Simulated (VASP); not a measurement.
A run of VASP 6.6.1 is set up as follows.

INCAR

```
SYSTEM = SnTe
PREC     = Accurate       ! precision mode
ENCUT    = 500            ! plane-wave cutoff, eV
EDIFF    = 1E-6           ! SCF threshold, eV
ISMEAR   = 0              ! smearing method
SIGMA    = 0.01           ! smearing width, eV
LREAL    = .FALSE.        ! projectors in reciprocal space
LASPH    = .TRUE.         ! aspherical terms in the spheres
NELM     = 120            ! most SCF steps
ALGO     = Normal         ! electronic algorithm
ISIF     = 2              ! what is computed and relaxed
LWAVE    = .FALSE.        ! write WAVECAR
LCHARG   = .FALSE.        ! write CHGCAR
GGA      = CA             ! functional
NBANDS   = 17             ! bands
GGA_COMPAT= .FALSE.
```

File KPOINTS:

```
Automatic mesh
0
G
  8 8 8
  0 0 0
```

POSCAR

```
SnTe
1.0
    0.0000000000      3.1179984833      3.1179984833
    3.1179984833      0.0000000000      3.1179984833
    3.1179984833      3.1179984833      0.0000000000
Sn Te
1 1
Direct
    0.0000000000      0.0000000000      0.0000000000
    0.5000000000      0.5000000000      0.5000000000
```

Potentials or basis: VASP PAW LDA potentials, release 64 (Sn_d, Te).

Command:

```sh
$ cat potpaw_LDA.64/Sn_d/POTCAR potpaw_LDA.64/Te/POTCAR > POTCAR
$ mpirun -np 1 vasp_std > vasp.out
```

(1) Predict the pressure.

(2) What does it give for the band gap on the k mesh?

Results:

(1) 0.0 GPa.

(2) 0.21 eV.

Caveat: semilocal functionals underestimate gaps, and a narrow one can read as zero; spin-orbit coupling is left out, which moves the levels of the heavy elements.

Timing: the LDA single point behind this (2 atoms in its input) needed 19 s of wall time on one MPI rank of Intel Xeon 8481C. The host was shared with other jobs.
